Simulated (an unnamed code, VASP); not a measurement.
## Cr: VASP beside the unnamed code

```
Cr
1.0
    -1.41496    1.41496    1.41496
     1.41496   -1.41496    1.41496
     1.41496    1.41496   -1.41496
Cr
1
Cartesian
  0.0000 0.0000 0.0000
```

Alike in both runs: task single point; functional r2SCAN; k mesh 2 × 2 × 2; occupations fermi-dirac, width 0.1 eV; no spin polarisation.

```csv
,VASP,unnamed code
version,VASP 6.6.1,unnamed code
potentials or method,"VASP PAW PBE potentials, release 64 (Cr_pv)","plane waves (500 eV) with PAW, scalar-relativistic"
plane-wave cutoff (eV),550,500
valence electrons in the cell,12,14
```

|  | VASP | unnamed code | unnamed code less VASP |
| --- | --- | --- | --- |
| pressure (GPa) | 13.9 | 13.5 | -0.35 |

VASP's potentials were made for PBE, not for r2SCAN. VASP's potentials hold 12 valence electrons a cell and the unnamed code's 14, so a difference there can come from the potentials and not from the codes.

The k mesh is coarse, so the values compare programs but aren't converged.

Run times:

- unnamed code: 0.51 s of wall time on 2 threads of an Arm Neoverse V1, started by `dft run input.yaml --threads 2 --pin off --max-ram 5120MiB --backend cpu --events-out ev --progress --plain --runs-dir out`.

Each run was timed once on a shared host, so it is rough. A time includes anything else that the run computed. The unnamed code was a development build. These times show the scale of the cost.
